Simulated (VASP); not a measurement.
# Tl (Fm-3m) in VASP: single point with PBEsol

Aim: the single point of Tl with PBEsol.

Program: VASP 6.6.1. These are calculated values, not measurements. Logs are shortened: lines on timing, memory, paths and dates and some standing lists are left out, and cuts for length are marked.

**1. The cell of the first run**

The structure is cubic, space group Fm-3m (No. 225). The conventional cell has a = 6.439 Å, b = 6.439 Å, c = 6.439 Å, α = 90.00°, β = 90.00°, γ = 90.00°.

This isn't the form of Tl at room conditions, which is hcp.

**2. Single point, PBEsol**

Contents of INCAR:

```
SYSTEM = Tl
PREC = Accurate ; ENCUT = 500
EDIFF = 1E-6 ; ISMEAR = -1
SIGMA = 0.1 ; LREAL = .False.
LASPH = .True. ; NELM = 120
ALGO = Normal ; ISIF = 2
LWAVE = .False. ; LCHARG = .False.
GGA = PS ; NBANDS = 12
GGA_COMPAT = .False.
```

Contents of KPOINTS:

```
Automatic mesh
0
Gamma
  6 6 6
  0 0 0
```

Contents of POSCAR:

```
Tl
1.0
    0.0000000000      3.2195507600      3.2195507600
    3.2195507600      0.0000000000      3.2195507600
    3.2195507600      3.2195507600      0.0000000000
Tl
1
Direct
    0.0000000000      0.0000000000      0.0000000000
```

Potentials or basis: VASP PAW PBE potentials, release 64 (Tl_d).

Run with:

```console
cat potpaw_PBE.64/Tl_d/POTCAR > POTCAR
mpirun -np 1 vasp_std > vasp.out
```

OUTCAR:

```text
SYSTEM = Tl
   PREC = Accurate
   ENCUT = 500
   EDIFF = 1E-6
   ISMEAR = -1
   LREAL = .False.
   LASPH = .True.
   NELM = 120
   ISIF = 2
   GGA = PS

 ion  position               nearest neighbor table
   1  0.000  0.000  0.000-

  LATTYP: Found a face centered cubic cell.
 ALAT       =     6.4391015200

  Lattice vectors:

 A1 = (   0.0000000000,   3.2195507600,   3.2195507600)
 A2 = (   3.2195507600,   0.0000000000,   3.2195507600)
 A3 = (   3.2195507600,   3.2195507600,   0.0000000000)

Analysis of symmetry for initial positions (statically):
=====================================================================
 Subroutine PRICEL returns:
 Original cell was already a primitive cell.

 Routine SETGRP: Setting up the symmetry group for a
 face centered cubic supercell.

 Subroutine GETGRP returns: Found 48 space group operations
 (whereof 48 operations were pure point group operations)
 out of a pool of 48 trial point group operations.

The static configuration has the point symmetry O_h .

Analysis of symmetry for dynamics (positions and initial velocities):
=====================================================================
 Subroutine PRICEL returns:
 Original cell was already a primitive cell.

 Routine SETGRP: Setting up the symmetry group for a
 face centered cubic supercell.

 Subroutine GETGRP returns: Found 48 space group operations
 (whereof 48 operations were pure point group operations)
 out of a pool of 48 trial point group operations.

The dynamic configuration has the point symmetry O_h .

 Subroutine INISYM returns: Found 48 space group operations
 (whereof 48 operations are pure point group operations),
 and found     1 'primitive' translations

----------------------------------------------------------------------------------------

                                     Primitive cell

  volume of cell :      66.7446

  direct lattice vectors                    reciprocal lattice vectors
     0.000000000  3.219550760  3.219550760    -0.155301170  0.155301170  0.155301170
     3.219550760  0.000000000  3.219550760     0.155301170 -0.155301170  0.155301170
     3.219550760  3.219550760  0.000000000     0.155301170  0.155301170 -0.155301170

  length of vectors
     4.553132350  4.553132350  4.553132350     0.268989517  0.268989517  0.268989517

  position of ions in fractional coordinates (direct lattice)
     0.000000000  0.000000000  0.000000000

  ion indices of the primitive-cell ions
   primitive index   ion index
                 1           1

----------------------------------------------------------------------------------------

 KPOINTS: Automatic mesh

Automatic generation of k-mesh.
 Grid dimensions read from file:
 generate k-points for:    6    6    6

 Generating k-lattice:

  Cartesian coordinates                     Fractional coordinates (reciprocal lattice)
    -0.025883528  0.025883528  0.025883528     0.166666667  0.000000000  0.000000000
     0.025883528 -0.025883528  0.025883528     0.000000000  0.166666667  0.000000000
     0.025883528  0.025883528 -0.025883528     0.000000000  0.000000000  0.166666667

  Length of vectors
     0.044831586  0.044831586  0.044831586

  Shift w.r.t. Gamma in fractional coordinates (k-lattice)
     0.000000000  0.000000000  0.000000000

 Subroutine IBZKPT returns following result:
 ===========================================

 Found     16 irreducible k-points:

 Following reciprocal coordinates:
            Coordinates               Weight
  0.000000  0.000000  0.000000      1.000000
  0.166667  0.000000  0.000000      8.000000
  0.333333  0.000000  0.000000      8.000000
  0.500000  0.000000  0.000000      4.000000
  0.166667  0.166667  0.000000      6.000000
  0.333333  0.166667  0.000000     24.000000
[... 8 lines left out ...]
 -0.333333  0.333333  0.166667     24.000000
 -0.333333  0.500000  0.166667     12.000000
   k-points           NKPTS =     16   k-points in BZ     NKDIM =     16   number of bands    NBANDS=     12
   number of dos      NEDOS =    301   number of ions     NIONS =      1
   total plane-waves  NPLWV =  46656
   dimension x,y,z NGX =    36 NGY =   36 NGZ =   36
   dimension x,y,z NGXF=    72 NGYF=   72 NGZF=   72
   ions per type =               1
   NGX,Y,Z   is equivalent  to a cutoff of  13.14, 13.14, 13.14 a.u.
   NGXF,Y,Z  is equivalent  to a cutoff of  26.29, 26.29, 26.29 a.u.
 SYSTEM =  Tl
   PREC   = accura    normal or accurate (medium, high low for compatibility)
   ISTART =      0    job   : 0-new  1-cont  2-samecut
   ICHARG =      2    charge: 1-file 2-atom 10-const
   ISPIN  =      1    spin polarized calculation?
   LNONCOLLINEAR =      F non collinear calculations
   LSORBIT =      F    spin-orbit coupling
   LASPH  =      T    aspherical Exc in radial PAW
   ENCUT  =  500.0 eV  36.75 Ry    6.06 a.u.   8.30  8.30  8.30*2*pi/ulx,y,z
   NELM   =    120;   NELMIN=  2; NELMDL= -5     # of ELM steps
   EDIFF  = 0.1E-05   stopping-criterion for ELM
   LREAL  =      F    real-space projection
   EDIFFG = 0.1E-04   stopping-criterion for IOM
   NSW    =      0    number of steps for IOM
   IBRION =     -1    ionic relax: 0-MD 1-quasi-New 2-CG
   NFREE  =      0    steps in history (QN), initial steepest desc. (CG)
   ISIF   =      2    stress and relaxation
   ISYM   =      2    0-nonsym 1-usesym 2-fastsym
   POTIM  = 0.5000    time-step for ionic-motion
   TEBEG  =    0.0;   TEEND  =   0.0 temperature during run
   PSTRESS=    0.0 pullay stress
   NELECT =      13.0000    total number of electrons
   NUPDOWN=      -1.0000    fix difference up-down
   EMIN   =  10.00;   EMAX   =-10.00  energy-range for DOS
   EFERMI =   0.00;   METHOD = LEGACY
   ISMEAR =    -1;   SIGMA  =   0.10  broadening in eV -4-tet -1-fermi 0-gaus
   EFERMI_NEDOS =   21; number of points for ismear=-14 and -15
   IALGO  =     38    algorithm
   IMIX   =      4    mixing-type and parameters
     AMIX     =   0.40;   BMIX     =  1.00
     AMIX_MAG =   1.60;   BMIX_MAG =  1.00
  volume/ion in A,a.u.               =      66.74       450.41
  Fermi-wavevector in a.u.,A,eV,Ry     =   0.948966  1.793286 12.252544  0.900537
  Thomas-Fermi vector in A             =   2.077204
   LORBIT       =      0    0 simple, 1 ext, 2 COOP (PROOUT), +10 PAW based schemes
   GGA     = PS    functional components
   LHFCALC =     F    Hartree Fock is set to
   AEXX    =    0.0000 exact exchange contribution
   IVDW    =     0    specifies the selected vdW correction
   LEPSILON=     F    determine dielectric tensor
   LRPA    =     F    only Hartree local field effects (RPA)
 non-spin polarized calculation
  energy-cutoff  :      500.00
  volume of cell :       66.74
 maximum number of plane-waves:      1711
 NGX is ok and might be reduce to    36
   NGX = 17   NGY = 17   NGZ = 17

 number of electron      13.0000002 magnetization

 Free energy of the ion-electron system (eV)
  ---------------------------------------------------
  ext. energy  EPLUGINS =         0.00000000
  ---------------------------------------------------
  free energy    TOTEN  =        -1.66993485 eV

  energy without entropy =       -1.61018407  energy(sigma->0) =       -1.64005946

 E-fermi :   0.9188     XC(G=0):  -6.7716

 val. band max:        0.8998272750   @ k =  -0.3333   0.5000   0.1667
 cond. band min:       0.9306204585   @ k =   0.3333   0.0000   0.0000
 fundamental gap:      0.0307931835
 Fermi energy:         0.9188431872

 k-point     1 :       0.0000    0.0000    0.0000
  band No.  band energies     occupation
      1     -10.8252      2.00000
      2     -10.8252      2.00000
      3     -10.8252      2.00000
      4     -10.8024      2.00000
      5     -10.8024      2.00000
      6      -5.9979      2.00000
      7       5.1959      0.00000
      8       5.1959      0.00000
      9       5.1959      0.00000
     10       6.1221      0.00000
     11       9.4466      0.00000
     12       9.7550      0.00000

 k-point     2 :       0.1667    0.0000    0.0000
  band No.  band energies     occupation
      1     -10.8242      2.00000
      2     -10.8202      2.00000
      3     -10.8202      2.00000
      4     -10.8011      2.00000
      5     -10.8011      2.00000
      6      -5.7857      2.00000
      7       3.0671      0.00000
      8       4.9871      0.00000
      9       4.9871      0.00000
     10       7.1779      0.00000
     11       9.0987      0.00000
     12      10.0476      0.00000

 k-point     3 :       0.3333    0.0000    0.0000
  band No.  band energies     occupation
      1     -10.8228      2.00000
      2     -10.8204      2.00000
      3     -10.8204      2.00000
      4     -10.7879      2.00000
      5     -10.7879      2.00000
      6      -5.2574      2.00000
      7       0.9306      0.94118
      8       4.6459      0.00000
      9       4.6459      0.00000
     10       6.8102      0.00000
     11       9.2946      0.00000
     12       9.4167      0.00000
[... 166 lines left out ...]
 k-point    15 :      -0.3333    0.3333    0.1667
  band No.  band energies     occupation
      1     -10.8228      2.00000
      2     -10.8151      2.00000
      3     -10.8005      2.00000
      4     -10.7957      2.00000
      5     -10.7786      2.00000
      6      -4.6209      2.00000
      7       0.7927      1.55863
      8       1.9309      0.00008
      9       3.1226      0.00000
     10       7.6273      0.00000
     11       8.6821      0.00000
     12      10.5339      0.00000

 k-point    16 :      -0.3333    0.5000    0.1667
  band No.  band energies     occupation
      1     -10.8308      2.00000
      2     -10.8225      2.00000
      3     -10.7927      2.00000
      4     -10.7890      2.00000
      5     -10.7732      2.00000
      6      -4.5142      2.00000
      7       0.8998      1.09479
      8       2.0525      0.00002
      9       2.4346      0.00000
     10       6.9841      0.00000
     11       8.1350      0.00000
     12      10.8499      0.00000

------------------------ aborting loop because EDIFF is reached ----------------------------------------

  FORCE on cell =-STRESS in cart. coord.  units (eV):
  Direction    XX          YY          ZZ          XY          YZ          ZX
  --------------------------------------------------------------------------------------
  -------------------------------------------------------------------------------------
  Total       -1.3515437     -1.3515437     -1.3515437     -0.0000000     -0.0000000     -0.0000000
  in kB      -32.4432869    -32.4432869    -32.4432869     -0.0000000     -0.0000000     -0.0000000
  external PRESSURE =     -32.4432869 kB  Pullay stress =       0.0000000 kB

 VOLUME and BASIS-vectors are now :
 -----------------------------------------------------------------------------
  energy-cutoff  :      500.00
  volume of cell :       66.74
      direct lattice vectors                 reciprocal lattice vectors
     0.000000000  3.219550760  3.219550760    -0.155301170  0.155301170  0.155301170
     3.219550760  0.000000000  3.219550760     0.155301170 -0.155301170  0.155301170
     3.219550760  3.219550760  0.000000000     0.155301170  0.155301170 -0.155301170

 POSITION                                       TOTAL-FORCE (eV/Angst)
 -----------------------------------------------------------------------------------
      0.00000      0.00000      0.00000         0.000000     -0.000000     -0.000000
 -----------------------------------------------------------------------------------
    total drift:                               -0.000000      0.000000      0.000000

  FREE ENERGIE OF THE ION-ELECTRON SYSTEM (eV)
  ---------------------------------------------------
  free  energy   TOTEN  =        -1.6699348530 eV

  energy  without entropy=       -1.6101840720  energy(sigma->0) =       -1.64005946
```

Wall time 13 s (1 thread of Intel Xeon Platinum 8488C (Sapphire Rapids), shared host); peak memory 0.2 GiB.

Results:

```yaml
Free_energy: -1.6699 eV
Pressure: -3.2 GPa
Band_gap_on_the_k_mesh: zero (an odd number of electrons rules out a gap without spin polarisation)
```

Levels at points of the mesh, in eV from the Fermi level:
```csv
k point,band 4,band 5,band 6,band 7,band 8,band 9
"(0.00, 0.00, 0.00)",-11.72,-11.72,-6.92,4.28,4.28,4.28
"(0.50, 0.00, 0.00)",-11.70,-11.70,-5.82,-0.91,3.58,3.58
"(0.50, 0.50, 0.00)",-11.69,-11.69,-5.45,-0.44,2.15,2.15
```

Caveat: the cell stands under tension; the PAW data sets were made with another functional, which shifts forces and pressure a little; spin-orbit coupling is left out, which moves the levels of the heavy elements.

The gap in the log of VASP goes by the Fermi energy; the results here count the filled bands.